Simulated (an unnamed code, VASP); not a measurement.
# MoSeS: VASP beside the unnamed code

File INCAR:

```
SYSTEM = MoSeS
ALGO = Normal
DIPOL = 0.5 0.5 0.502
EDIFF = 1E-6
ENCUT = 400
GGA = PE
GGA_COMPAT = .False.
IDIPOL = 3
ISIF = 2
ISMEAR = 0
LASPH = .True.
LCHARG = .False.
LDIPOL = .True.
LREAL = .False.
LWAVE = .False.
NBANDS = 20
NELM = 120
NELMDL = -8
PREC = Accurate
SIGMA = 0.02
```

KPOINTS

```
k-points
0
Gamma
  12 12 1
  0 0 0
```

The input POSCAR:

```
MoSeS
1.0
    3.2512252150      0.0000000000      0.0000000000
   -1.6256126070      2.8156436300      0.0000000000
    0.0000000000      0.0000000000     12.2318733780
Mo Se S
1 1 1
Direct
    0.0000000000      0.0000000000      0.5071828632
    0.3333333333      0.6666666667      0.3678913165
    0.3333333333      0.6666666667      0.6321086835
```

Input for the unnamed code:

```yaml
crystal:
  lattice:
    - [3.251225215, 0.0, 0.0]
    - [-1.625612607, 2.81564363, 0.0]
    - [0.0, 0.0, 12.231873378]
  atoms:
    - { symbol: Mo, position: [0.0, 0.0, 0.5071828632] }
    - { symbol: Se, position: [0.3333333333, 0.6666666667, 0.3678913165] }
    - { symbol: S, position: [0.3333333333, 0.6666666667, 0.6321086835] }
basis:
  ecutwfc: 420
kpoints:
  mp_grid: { grid: [12, 12, 1] }
  band_path:
    path:
      - [0.0, 0.0, 0.0]
      - [0.013443708, 0.0, 0.0]
      - [0.486556292, 0.0, 0.0]
      - [0.055555556, 0.0, 0.0]
      - [0.111111111, 0.0, 0.0]
      - [0.166666667, 0.0, 0.0]
      - [0.222222222, 0.0, 0.0]
      - [0.277777778, 0.0, 0.0]
      - [0.333333333, 0.0, 0.0]
      - [0.388888889, 0.0, 0.0]
      - [0.444444444, 0.0, 0.0]
      - [0.5, 0.0, 0.0]
      - [0.492238272, 0.015523457, 0.0]
      - [0.341095062, 0.317809876, 0.0]
      - [0.481481481, 0.037037037, 0.0]
      - [0.462962963, 0.074074074, 0.0]
      - [0.444444444, 0.111111111, 0.0]
      - [0.425925926, 0.148148148, 0.0]
      - [0.407407407, 0.185185185, 0.0]
      - [0.388888889, 0.222222222, 0.0]
      - [0.37037037, 0.259259259, 0.0]
      - [0.351851852, 0.296296296, 0.0]
      - [0.333333333, 0.333333333, 0.0]
      - [0.325571605, 0.325571605, 0.0]
      - [0.007761728, 0.007761728, 0.0]
      - [0.296296296, 0.296296296, 0.0]
      - [0.259259259, 0.259259259, 0.0]
      - [0.222222222, 0.222222222, 0.0]
      - [0.185185185, 0.185185185, 0.0]
      - [0.148148148, 0.148148148, 0.0]
      - [0.111111111, 0.111111111, 0.0]
      - [0.074074074, 0.074074074, 0.0]
      - [0.037037037, 0.037037037, 0.0]
    npoints: 1
scf:
  occupations: { method: gaussian, width: 0.02 }
  n_extra_bands: 6
hamiltonian:
  xc: pbe
  pseudopotentials: { kind: paw, paw: { folder: soft_1 } }
output:
  eigenvalues: true
  forces: true
  stress: true
efield:
  axis: 3
  dipole_correction: true
```

Alike in both runs: task single point; functional PBE; k mesh 12 × 12 × 1; occupations gaussian, width 0.02 eV; no spin polarisation.

|  | VASP | unnamed code |
| --- | --- | --- |
| version | VASP 6.6.1 | unnamed code |
| potentials or method | VASP PAW PBE potentials, release 64 (Mo_sv, Se, S), cutoff 400 eV | plane-wave PAW, scalar-relativistic |
| valence electrons in the cell | 26 | 36 |

The unnamed code gave:

| Quantity | Value |
| --- | --- |
| gap on the k mesh at the Fermi level (eV) | 1.56 |
| rms of the force components (eV/Å) | 0.000 |

Q: What did VASP give for the same quantities?

A: gap on the k mesh at the Fermi level (eV): 1.56; rms of the force components (eV/Å): 0.019.

Atom by atom the forces differ by 0.019 eV/Å (rms over components). With one functional, cell and mesh, what is left measures potentials, basis and numerics. VASP's potentials hold 26 valence electrons a cell and the unnamed code's 36, so a difference there can come from the potentials and not from the codes. The unnamed code's warnings: vacuum density over bound.

Time and hardware:

|  | VASP | unnamed code |
| --- | --- | --- |
| wall time | not given | 0.76 s |
| run on | 1 core | 8 threads |
| processor | Intel Xeon Platinum 8488C (Sapphire Rapids) | AMD EPYC 9R45 (Zen 5) |
| launch command | `mpirun -np 1 vasp_std > vasp.out` | `dft run input.yaml --threads 8 --pin off --max-ram 22528MiB --backend cpu --events-out ev --progress --plain --runs-dir out` |

Each time is that of a single run on a host shared with other jobs, which can slow it. A time includes anything else that the run computed. The unnamed code was a development build.
